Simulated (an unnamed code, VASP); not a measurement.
# Si: VASP beside the unnamed code

File POSCAR:

```
Si
1.0
   -3.3273296544      3.3273296544      1.9218805215
    3.3273296544     -3.3273296544      1.9218805215
    3.3273296544      3.3273296544     -1.9218805215
Si
4
Direct
    0.1707838947      0.1707838947      0.3415677894
    0.8292161053      0.8292161053      0.6584322106
    0.1867225044      0.8132774956      0.0000000000
    0.8132774956      0.1867225044      0.0000000000
```

Contents of INCAR.step1:

```
  PREC = Accurate
  ENCUT = 520
  ISMEAR = 0
  SIGMA = 0.05
  LREAL = F
  LASPH = T
  NELM = 100
  NBANDS = 16
  GGA = PE
  ALGO = Normal
  EDIFF = 1E-4
  LWAVE = T
  LCHARG = F
```

The input INCAR.step2:

```
  PREC = Accurate
  ENCUT = 520
  EDIFF = 1E-7
  ISMEAR = 0
  SIGMA = 0.05
  LREAL = F
  LASPH = T
  NELM = 100
  ALGO = Normal
  ISIF = 2
  LWAVE = F
  LCHARG = F
  METAGGA = R2SCAN
  LMIXTAU = T
  NBANDS = 16
  ISTART = 1
```

File KPOINTS:

```
Automatic mesh
0
Gamma
  10 10 10
```

Input for the unnamed code:

```yaml
crystal:
  lattice:
    - [-3.3273296544, 3.3273296544, 1.9218805215]
    - [3.3273296544, -3.3273296544, 1.9218805215]
    - [3.3273296544, 3.3273296544, -1.9218805215]
  atoms:
    - { symbol: Si, position: [0.1707838947, 0.1707838947, 0.3415677894] }
    - { symbol: Si, position: [0.8292161053, 0.8292161053, 0.6584322106] }
    - { symbol: Si, position: [0.1867225044, 0.8132774956, 0.0] }
    - { symbol: Si, position: [0.8132774956, 0.1867225044, 0.0] }
basis:
  ecutwfc: 500
kpoints:
  mp_grid: { grid: [10, 10, 10] }
hamiltonian:
  xc: r2scan
scf:
  occupations: { method: gaussian, width: 0.05 }
output:
  forces: true
  stress: true
  eigenvalues: true
```

Change from the starting cell: mode 8 (413.8 1/cm) frozen in, largest displacement +0.075 Å.

Alike in both runs: task single point; functional r2SCAN; k mesh 10 × 10 × 10; occupations gaussian, width 0.05 eV; no spin polarisation.

|  | VASP | unnamed code |
| --- | --- | --- |
| version | VASP 6.6.1 | unnamed code |
| potentials or method | VASP PAW PBE potentials, release 64 (Si) | scalar-relativistic, plane waves, PAW |
| plane-wave cutoff (eV) | 520 | 500 |
| valence electrons in the cell | 16 | 16 |

|  | VASP | unnamed code | unnamed code less VASP |
| --- | --- | --- | --- |
| gap on the k mesh at the Fermi level (eV) | 0.13 | 0.12 | -0.015 |
| least direct gap on the mesh (eV) | 0.22 | 0.21 | -0.012 |
| pressure (GPa) | 0.1 | 0.3 | +0.21 |
| traceless stress, the component that is largest in VASP (GPa) | -2.07 | -2.09 | -0.019 |
| rms of the force components (eV/Å) | 0.756 | 0.756 | -0.0002 |

VASP's potentials were made for PBE, not for r2SCAN. Atom by atom the forces differ by 0.000 eV/Å (rms over components). With one functional, cell and mesh, what is left measures potentials, basis and numerics.

How long it took:

|  | VASP | unnamed code |
| --- | --- | --- |
| wall time | not given | 12 s |
| run on | 1 core | 2 threads |
| processor | AMD EPYC 7R13 | Intel Xeon Platinum 8488C (Sapphire Rapids) |
| launch command | `mpirun -np 1 vasp_std > vasp.out` | `dft run input.yaml --threads 2 --pin off --max-ram 5120MiB --backend cpu --events-out ev --progress --plain --runs-dir out` |

Each time is that of a single run on a shared host, so it is rough. A run may also have computed things that aren't shown. The unnamed code was a development build.
